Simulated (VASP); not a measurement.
# Cd2S (P3m1) in VASP: notebook

Cd2S is run at these levels: PBEsol; tasks: single point.

Program: VASP 6.6.1. These are calculated values, not measurements. Logs are shortened: lines on timing, memory, paths and dates and some standing lists are left out, and cuts for length are marked.

## 1. The cell of the first run

It takes space group P3m1 (No. 156, trigonal). Conventional cell: a = 3.938 Å, b = 3.938 Å, c = 5.686 Å, α = 90.00°, β = 90.00°, γ = 120.00°. Within 3.5 Å of Cd (site symmetry 3m) lie 3 S at 2.63 Å and 3 Cd at 3.12 Å. Cd (site symmetry 3m) has 1 S at 2.22 Å within 2.9 Å. S (site symmetry 3m) has 4 Cd at 2.22 to 2.63 Å within 2.9 Å.

## 2. Single point, PBEsol (strained)

The input, INCAR:

```
PREC     = Accurate       # precision mode
ENCUT    = 520            # plane-wave cutoff, eV
EDIFF    = 1E-7           # SCF threshold, eV
ISMEAR   = 0              # smearing method
SIGMA    = 0.05           # smearing width, eV
LREAL    = F              # projectors in reciprocal space
LASPH    = T              # aspherical terms in the spheres
NELM     = 100            # most SCF steps
ALGO     = Normal         # electronic algorithm
ISIF     = 2              # what is computed and relaxed
LWAVE    = F              # write WAVECAR
LCHARG   = F              # write CHGCAR
GGA      = PS             # functional
NBANDS   = 22             # bands
```

The input, KPOINTS:

```
Automatic mesh
0
Gamma
  12 12 6
```

The input, POSCAR:

```
Cd2S
1.0
    3.9382600015      0.0000000000      0.0000000000
   -1.9691300007      3.4106332081      0.0000000000
    0.0000000000      0.0000000000      5.6862694973
Cd S
2 1
Direct
    0.6666666700      0.3333333300      0.5787504944
    0.3333333300      0.6666666700      0.9537921267
    0.3333333300      0.6666666700      0.3446143789
```

Potentials or basis: VASP PAW PBE potentials, release 64 (Cd, S).

Started as:

```bash
$ cat potpaw_PBE.64/Cd/POTCAR potpaw_PBE.64/S/POTCAR > POTCAR
$ mpirun -np 1 vasp_std > vasp.out
```

OUTCAR:

```text
PREC = Accurate
   ENCUT = 520
   EDIFF = 1E-7
   ISMEAR = 0
   LREAL = F
   LASPH = T
   NELM = 100
   ISIF = 2
   GGA = PS

 ion  position               nearest neighbor table
   1  0.667  0.333  0.579-   3 2.63   3 2.63   3 2.63   2 3.12   2 3.12   2 3.12
   2  0.333  0.667  0.954-   3 2.22   1 3.12   1 3.12   1 3.12
   3  0.333  0.667  0.345-   2 2.22   1 2.63   1 2.63   1 2.63

  LATTYP: Found a hexagonal cell.
 ALAT       =     3.9382600015
 C/A-ratio  =     1.4438532487

  Lattice vectors:

 A1 = (   3.9382600015,   0.0000000000,   0.0000000000)
 A2 = (  -1.9691300007,   3.4106332081,   0.0000000000)
 A3 = (   0.0000000000,   0.0000000000,   5.6862694973)

Analysis of symmetry for initial positions (statically):
=====================================================================
 Subroutine PRICEL returns:
 Original cell was already a primitive cell.

 Routine SETGRP: Setting up the symmetry group for a
 hexagonal supercell.

 Subroutine GETGRP returns: Found  6 space group operations
 (whereof  6 operations were pure point group operations)
 out of a pool of 24 trial point group operations.

The static configuration has the point symmetry C_3v.

Analysis of symmetry for dynamics (positions and initial velocities):
=====================================================================
 Subroutine PRICEL returns:
 Original cell was already a primitive cell.

 Routine SETGRP: Setting up the symmetry group for a
 hexagonal supercell.

 Subroutine GETGRP returns: Found  6 space group operations
 (whereof  6 operations were pure point group operations)
 out of a pool of 24 trial point group operations.

The dynamic configuration has the point symmetry C_3v.

 Subroutine INISYM returns: Found  6 space group operations
 (whereof  6 operations are pure point group operations),
 and found     1 'primitive' translations

----------------------------------------------------------------------------------------

                                     Primitive cell

  volume of cell :      76.3777

  direct lattice vectors                    reciprocal lattice vectors
     3.938260002  0.000000000  0.000000000     0.253919243  0.146600344  0.000000000
    -1.969130001  3.410633208  0.000000000     0.000000000  0.293200687  0.000000000
     0.000000000  0.000000000  5.686269497     0.000000000  0.000000000  0.175862224

  length of vectors
     3.938260002  3.938260002  5.686269497     0.293200687  0.293200687  0.175862224

  position of ions in fractional coordinates (direct lattice)
     0.666666670  0.333333330  0.578750494
     0.333333330  0.666666670  0.953792127
     0.333333330  0.666666670  0.344614379

  ion indices of the primitive-cell ions
   primitive index   ion index
                 1           1
                 2           2
                 3           3

----------------------------------------------------------------------------------------

 KPOINTS: Automatic mesh

Automatic generation of k-mesh.
 Grid dimensions read from file:
 generate k-points for:   12   12    6

 Generating k-lattice:

  Cartesian coordinates                     Fractional coordinates (reciprocal lattice)
     0.021159937  0.012216695  0.000000000     0.083333333 -0.000000000  0.000000000
     0.000000000  0.024433391  0.000000000     0.000000000  0.083333333  0.000000000
     0.000000000  0.000000000  0.029310371     0.000000000  0.000000000  0.166666667

  Length of vectors
     0.024433391  0.024433391  0.029310371

  Shift w.r.t. Gamma in fractional coordinates (k-lattice)
     0.000000000  0.000000000  0.000000000

 Subroutine IBZKPT returns following result:
 ===========================================

 Found    100 irreducible k-points:

 Following reciprocal coordinates:
            Coordinates               Weight
  0.000000  0.000000  0.000000      1.000000
  0.083333 -0.000000  0.000000      6.000000
  0.166667  0.000000  0.000000      6.000000
  0.250000  0.000000  0.000000      6.000000
  0.333333 -0.000000  0.000000      6.000000
  0.416667 -0.000000  0.000000      6.000000
[... 16 lines left out ...]
  0.166667  0.000000  0.166667      6.000000
  0.000000  0.166667  0.166667      6.000000
 [... further k-points ...]
   k-points           NKPTS =    100   k-points in BZ     NKDIM =    100   number of bands    NBANDS=     22
   number of dos      NEDOS =    301   number of ions     NIONS =      3
   total plane-waves  NPLWV =  37800
   dimension x,y,z NGX =    30 NGY =   30 NGZ =   42
   dimension x,y,z NGXF=    60 NGYF=   60 NGZF=   84
   ions per type =               2   1
   NGX,Y,Z   is equivalent  to a cutoff of  12.66, 12.66, 12.28 a.u.
   NGXF,Y,Z  is equivalent  to a cutoff of  25.33, 25.33, 24.56 a.u.
 SYSTEM =  unknown system
   PREC   = accura    normal or accurate (medium, high low for compatibility)
   ISTART =      0    job   : 0-new  1-cont  2-samecut
   ICHARG =      2    charge: 1-file 2-atom 10-const
   ISPIN  =      1    spin polarized calculation?
   LNONCOLLINEAR =      F non collinear calculations
   LSORBIT =      F    spin-orbit coupling
   LASPH  =      T    aspherical Exc in radial PAW
   ENCUT  =  520.0 eV  38.22 Ry    6.18 a.u.   7.32  7.32 10.57*2*pi/ulx,y,z
   NELM   =    100;   NELMIN=  2; NELMDL= -5     # of ELM steps
   EDIFF  = 0.1E-06   stopping-criterion for ELM
   LREAL  =      F    real-space projection
   EDIFFG = 0.1E-05   stopping-criterion for IOM
   NSW    =      0    number of steps for IOM
   IBRION =     -1    ionic relax: 0-MD 1-quasi-New 2-CG
   NFREE  =      0    steps in history (QN), initial steepest desc. (CG)
   ISIF   =      2    stress and relaxation
   ISYM   =      2    0-nonsym 1-usesym 2-fastsym
   POTIM  = 0.5000    time-step for ionic-motion
   TEBEG  =    0.0;   TEEND  =   0.0 temperature during run
   PSTRESS=    0.0 pullay stress
   NELECT =      30.0000    total number of electrons
   NUPDOWN=      -1.0000    fix difference up-down
   EMIN   =  10.00;   EMAX   =-10.00  energy-range for DOS
   EFERMI =   0.00;   METHOD = LEGACY
   ISMEAR =     0;   SIGMA  =   0.05  broadening in eV -4-tet -1-fermi 0-gaus
   EFERMI_NEDOS =   21; number of points for ismear=-14 and -15
   IALGO  =     38    algorithm
   IMIX   =      4    mixing-type and parameters
     AMIX     =   0.40;   BMIX     =  1.00
     AMIX_MAG =   1.60;   BMIX_MAG =  1.00
  volume/ion in A,a.u.               =      25.46       171.81
  Fermi-wavevector in a.u.,A,eV,Ry     =   1.198928  2.265645 19.557388  1.437427
  Thomas-Fermi vector in A             =   2.334804
   LORBIT       =      0    0 simple, 1 ext, 2 COOP (PROOUT), +10 PAW based schemes
   GGA     = PS    functional components
   LHFCALC =     F    Hartree Fock is set to
   AEXX    =    0.0000 exact exchange contribution
   IVDW    =     0    specifies the selected vdW correction
   LEPSILON=     F    determine dielectric tensor
   LRPA    =     F    only Hartree local field effects (RPA)
 non-spin polarized calculation
 Gauss-broadening in eV      SIGMA  =   0.05
  energy-cutoff  :      520.00
  volume of cell :       76.38
 maximum number of plane-waves:      2086
 NGX is ok and might be reduce to    30

 number of electron      29.9999987 magnetization

 Free energy of the ion-electron system (eV)
  ---------------------------------------------------
  ext. energy  EPLUGINS =         0.00000000
  ---------------------------------------------------
  free energy    TOTEN  =        -6.99228382 eV

  energy without entropy =       -6.99196968  energy(sigma->0) =       -6.99212675

 E-fermi :   1.7519     XC(G=0):  -9.6577

 val. band max:        1.2873179234   @ k =   0.3333   0.2500   0.1667
 cond. band min:       1.7575764385   @ k =   0.5000   0.0000   0.1667
 fundamental gap:      0.4702585151
 Fermi energy:         1.7518624392

 k-point     1 :       0.0000    0.0000    0.0000
  band No.  band energies     occupation
      1     -11.6130      2.00000
      2      -6.9625      2.00000
      3      -6.9625      2.00000
      4      -6.9590      2.00000
      5      -6.7951      2.00000
      6      -6.7951      2.00000
[... 14 lines left out ...]
     21       9.8272      0.00000
     22      11.4149      0.00000

 k-point     2 :       0.0833   -0.0000    0.0000
  band No.  band energies     occupation
      1     -11.5900      2.00000
      2      -6.9858      2.00000
      3      -6.9656      2.00000
      4      -6.9354      2.00000
      5      -6.7942      2.00000
      6      -6.7827      2.00000
[... 14 lines left out ...]
     21       9.7770      0.00000
     22      11.4925      0.00000

 k-point     3 :       0.1667    0.0000    0.0000
  band No.  band energies     occupation
      1     -11.5265      2.00000
      2      -7.0114      2.00000
      3      -6.9755      2.00000
      4      -6.9155      2.00000
      5      -6.7985      2.00000
      6      -6.7483      2.00000
[... 14 lines left out ...]
     21       9.6752      0.00000
     22      10.8715      0.00000

 k-point     4 :       0.2500    0.0000    0.0000
  band No.  band energies     occupation
      1     -11.4383      2.00000
      2      -7.0387      2.00000
      3      -6.9915      2.00000
      4      -6.9059      2.00000
      5      -6.8160      2.00000
      6      -6.6995      2.00000
[... 14 lines left out ...]
     21       9.4940      0.00000
     22      10.3194      0.00000

 k-point     5 :       0.3333   -0.0000    0.0000
  band No.  band energies     occupation
      1     -11.3485      2.00000
      2      -7.0643      2.00000
      3      -7.0095      2.00000
      4      -6.9025      2.00000
      5      -6.8397      2.00000
      6      -6.6476      2.00000
[... 417 lines left out ...]
 k-point    22 :       0.0000    0.0833    0.1667
  band No.  band energies     occupation
      1     -11.5582      2.00000
      2      -7.0954      2.00000
      3      -6.9722      2.00000
      4      -6.9643      2.00000
      5      -6.8140      2.00000
      6      -6.7935      2.00000
[... 14 lines left out ...]
     21       9.7926      0.00000
     22      11.3963      0.00000

 k-point    23 :       0.1667    0.0000    0.1667
  band No.  band energies     occupation
      1     -11.4957      2.00000
      2      -7.0993      2.00000
      3      -6.9718      2.00000
      4      -6.9686      2.00000
      5      -6.7978      2.00000
      6      -6.7655      2.00000
[... 14 lines left out ...]
     21       9.5777      0.00000
     22      10.3656      0.00000

 k-point    24 :       0.0000    0.1667    0.1667
  band No.  band energies     occupation
      1     -11.4956      2.00000
      2      -7.0999      2.00000
      3      -6.9772      2.00000
      4      -6.9512      2.00000
      5      -6.8270      2.00000
      6      -6.7559      2.00000
[... 14 lines left out ...]
     21       9.9924      0.00000
     22      10.7548      0.00000

 [... further k-points ...]

------------------------ aborting loop because EDIFF is reached ----------------------------------------

  FORCE on cell =-STRESS in cart. coord.  units (eV):
  Direction    XX          YY          ZZ          XY          YZ          ZX
  --------------------------------------------------------------------------------------
  -------------------------------------------------------------------------------------
  Total       -1.3436486     -1.3436486      4.1843936     -0.0000000      0.0000000     -0.0000000
  in kB      -28.1857397    -28.1857397     87.7760978     -0.0000000      0.0000000     -0.0000000
  external PRESSURE =      10.4682062 kB  Pullay stress =       0.0000000 kB

 VOLUME and BASIS-vectors are now :
 -----------------------------------------------------------------------------
  energy-cutoff  :      520.00
  volume of cell :       76.38
      direct lattice vectors                 reciprocal lattice vectors
     3.938260002  0.000000000  0.000000000     0.253919243  0.146600344  0.000000000
    -1.969130001  3.410633208  0.000000000     0.000000000  0.293200687  0.000000000
     0.000000000  0.000000000  5.686269497     0.000000000  0.000000000  0.175862224

 POSITION                                       TOTAL-FORCE (eV/Angst)
 -----------------------------------------------------------------------------------
      1.96913      1.13688      3.29093        -0.000000      0.000000     -0.019645
     -0.00000      2.27376      5.42352        -0.000000      0.000000     -2.769907
     -0.00000      2.27376      1.95957         0.000000     -0.000000      2.789553
 -----------------------------------------------------------------------------------
    total drift:                                0.000013     -0.000008      0.000172

  FREE ENERGIE OF THE ION-ELECTRON SYSTEM (eV)
  ---------------------------------------------------
  free  energy   TOTEN  =        -6.9922838198 eV

  energy  without entropy=       -6.9919696769  energy(sigma->0) =       -6.99212675
```

It took 76 s on 1 thread of AMD EPYC 9R45 (Zen 5), shared host; peak memory 0.25 GiB.

What came out:

```
Free energy            : -6.9923 eV
Pressure               : 1.0 GPa
Largest force          : 2.790 eV/Å
Band gap on the k mesh : zero (bands 15 and 16 overlap by 0.01 eV)
```

Forces on the atoms (eV/Å):
```
Cd   0.000  0.000 -0.020
Cd   0.000  0.000 -2.770
S    0.000  0.000  2.790
```

Levels at points of the mesh, in eV from the Fermi level:
| k point | band 12 | band 13 | band 14 | band 15 | band 16 | band 17 | band 18 | band 19 |
| --- | --- | --- | --- | --- | --- | --- | --- | --- |
| (0.00, 0.00, 0.00) | -4.62 | -4.38 | -1.11 | -1.11 | 3.01 | 5.21 | 6.59 | 6.59 |
| (0.50, 0.00, 0.00) | -4.82 | -3.49 | -1.95 | -1.43 | 0.47 | 2.55 | 4.41 | 5.77 |
| (0.00, 0.00, 0.50) | -6.37 | -1.01 | -1.01 | -0.65 | 1.11 | 4.94 | 6.10 | 6.10 |
| (0.50, 0.00, 0.50) | -4.30 | -4.15 | -1.67 | -1.47 | 1.33 | 3.24 | 4.05 | 5.61 |

Caveat: the cell differs from its parent crystal (strained); the stress differs along the axes, from -3 to 9 GPa; semilocal functionals underestimate gaps, and a narrow one can read as zero; the PAW data sets were made with another functional, which shifts forces and pressure a little.

## 3. Single point, PBEsol (strained and its atoms moved)

The input, INCAR:

```
SYSTEM = Cd2S
  ALGO = Normal
  EDIFF = 1E-6
  ENCUT = 520
  GGA = PS
  ISIF = 2
  ISMEAR = 0
  LASPH = .TRUE.
  LCHARG = .FALSE.
  LREAL = .FALSE.
  LWAVE = .FALSE.
  NBANDS = 22
  NELM = 80
  PREC = Accurate
  SIGMA = 0.05
```

The input, KPOINTS:

```
k-points
0
G
  12 12 6
  0 0 0
```

The input, POSCAR:

```
Cd2S
1.0
    4.0425971039      0.0000000000      0.0000000000
   -2.0212985519      3.5009917893      0.0000000000
    0.0000000000      0.0000000000      6.0135012826
Cd S
2 1
Direct
    0.6666666700      0.3333333300      0.5794577320
    0.3333333300      0.6666666700      0.9197214013
    0.3333333300      0.6666666700      0.3779778666
```

Potentials or basis: VASP PAW PBE potentials, release 64 (Cd, S).

Started as:

```bash
$ cat potpaw_PBE.64/Cd/POTCAR potpaw_PBE.64/S/POTCAR > POTCAR
$ mpirun -np 1 vasp_std > vasp.out
```

Run time: 74 s. Hardware: 1 thread of AMD EPYC 9R45 (Zen 5), shared host; peak memory 0.28 GiB.

The run converged. Its results:

- Free energy: -7.0682 eV
- Pressure: -4.9 GPa
- Largest force: 0.522 eV/Å
- Band gap on the k mesh: 0.20 eV (least direct gap 0.54 eV)

Forces on the atoms (eV/Å):
```
Cd   0.000  0.000 -0.357
Cd   0.000  0.000  0.522
S    0.000  0.000 -0.166
```

Stress tensor (GPa, compression positive):
```
-3.73  0.00  0.00
 0.00 -3.73  0.00
 0.00  0.00 -7.32
```

Levels at points of the mesh, in eV from the valence-band top:
```tsv
k point	band 12	band 13	band 14	band 15	band 16	band 17	band 18	band 19
(0.00, 0.00, 0.00)	-4.47	-3.24	-0.62	-0.62	2.85	4.57	6.58	6.58
(0.50, 0.00, 0.00)	-4.22	-2.68	-1.45	-1.34	0.45	3.17	4.59	5.46
(0.00, 0.00, 0.50)	-5.61	-0.56	-0.56	-0.13	0.77	4.40	6.22	6.22
(0.50, 0.00, 0.50)	-3.93	-3.48	-1.31	-0.77	1.36	3.04	4.45	5.32
```

Caveat: the cell differs from its parent crystal (strained and its atoms moved); the cell stands under tension; the PAW data sets were made with another functional, which shifts forces and pressure a little.

The gap in the log of VASP goes by the Fermi energy; the results here count the filled bands.